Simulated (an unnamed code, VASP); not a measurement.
**HfO2 in VASP and in the unnamed code**

INCAR

```
PREC = Accurate
ENCUT = 520
EDIFF = 1E-7
ISMEAR = -1
SIGMA = 0.05
LREAL = F
LASPH = T
NELM = 100
ALGO = Normal
ISIF = 2
LWAVE = F
LCHARG = F
GGA = PS
IVDW = 12
NBANDS = 56
```

KPOINTS

```
Automatic mesh
0
Gamma
  5 6 5
```

Contents of POSCAR:

```
HfO2
1.0
    5.1844323491      0.0000000000      0.0000000000
    0.0000000000      4.9711736599      0.0000000000
    0.0000000000      0.0000000000      4.9989076225
Hf O
4 8
Direct
    0.9669940000      0.7325208200      0.7414403500
    0.5330060000      0.7325208200      0.2414403500
    0.4669940000      0.2674791800      0.7414403500
    0.0330060000      0.2674791800      0.2414403500
    0.6321274500      0.9286454000      0.8792672600
    0.8678725500      0.9286454000      0.3792672600
    0.2339485200      0.5398830500      0.4922923900
    0.2660514800      0.5398830500      0.9922923900
    0.7660514800      0.4601169500      0.9922923900
    0.7339485200      0.4601169500      0.4922923900
    0.1321274500      0.0713546000      0.8792672600
    0.3678725500      0.0713546000      0.3792672600
```

input.yaml

```yaml
crystal:
  lattice:
    - [5.1844323491, 0.0, 0.0]
    - [0.0, 4.9711736599, 0.0]
    - [0.0, 0.0, 4.9989076225]
  atoms:
    - { symbol: Hf, position: [0.966994, 0.73252082, 0.74144035] }
    - { symbol: Hf, position: [0.533006, 0.73252082, 0.24144035] }
    - { symbol: Hf, position: [0.466994, 0.26747918, 0.74144035] }
    - { symbol: Hf, position: [0.033006, 0.26747918, 0.24144035] }
    - { symbol: O, position: [0.63212745, 0.9286454, 0.87926726] }
    - { symbol: O, position: [0.86787255, 0.9286454, 0.37926726] }
    - { symbol: O, position: [0.23394852, 0.53988305, 0.49229239] }
    - { symbol: O, position: [0.26605148, 0.53988305, 0.99229239] }
    - { symbol: O, position: [0.76605148, 0.46011695, 0.99229239] }
    - { symbol: O, position: [0.73394852, 0.46011695, 0.49229239] }
    - { symbol: O, position: [0.13212745, 0.0713546, 0.87926726] }
    - { symbol: O, position: [0.36787255, 0.0713546, 0.37926726] }
hamiltonian:
  xc: pbesol
  pseudopotentials: { kind: paw }
  dispersion: d3bj
kpoints:
  mp_grid: { grid: [5, 6, 5] }
scf:
  occupations: { method: fermi_dirac, width: 0.05 }
output:
  forces: true
  stress: true
  eigenvalues: true
  write_density: true
  write_potential: true
  elf: true
  volumetric_format: npy
```

Alike in both runs: task single point; functional PBEsol; dispersion D3(BJ); k mesh 5 × 6 × 5; occupations fermi-dirac, width 0.05 eV; no spin polarisation.

```csv
,VASP,unnamed code
version,VASP 6.6.1,unnamed code
potentials or method,"VASP PAW PBE potentials, release 64 (Hf_pv, O)",unnamed-code PAW
plane-wave cutoff (eV),520,420
valence electrons in the cell,88,152
```

The unnamed code gave:

- gap on the k mesh at the Fermi level (eV): 4.44
- least direct gap on the mesh (eV): 4.65
- pressure (GPa): 3.8
- traceless stress, the component that is largest in VASP (GPa): 0.36
- rms of the force components (eV/Å): 0.080

**Question.** Which values does VASP return?

**Answer.** gap on the k mesh at the Fermi level (eV): 4.41; least direct gap on the mesh (eV): 4.62; pressure (GPa): 0.5; traceless stress, the component that is largest in VASP (GPa): 0.41; rms of the force components (eV/Å): 0.064.

VASP's potentials were made for PBE, not for PBEsol. Atom by atom the forces differ by 0.030 eV/Å (rms over components). VASP's potentials hold 88 valence electrons a cell and the unnamed code's 152, so a difference there can come from the potentials and not from the codes.

Spin-orbit coupling is off throughout. Noted on the unnamed code's run: odd divisions of the mesh miss points on the zone boundary, where band edges often lie, so the gap on the mesh can be too wide.

Cost of the runs:

- unnamed code: 32 s of wall time on 2 threads of an Arm Neoverse V2, started by `dft run input.yaml --threads 2 --pin off --max-ram 5120MiB --backend cpu --events-out ev --progress --plain --runs-dir out`.

Each run was timed once on a host shared with other jobs, which can slow it. A time includes anything else that the run computed. The unnamed code was a development build. These times show the scale of the cost.
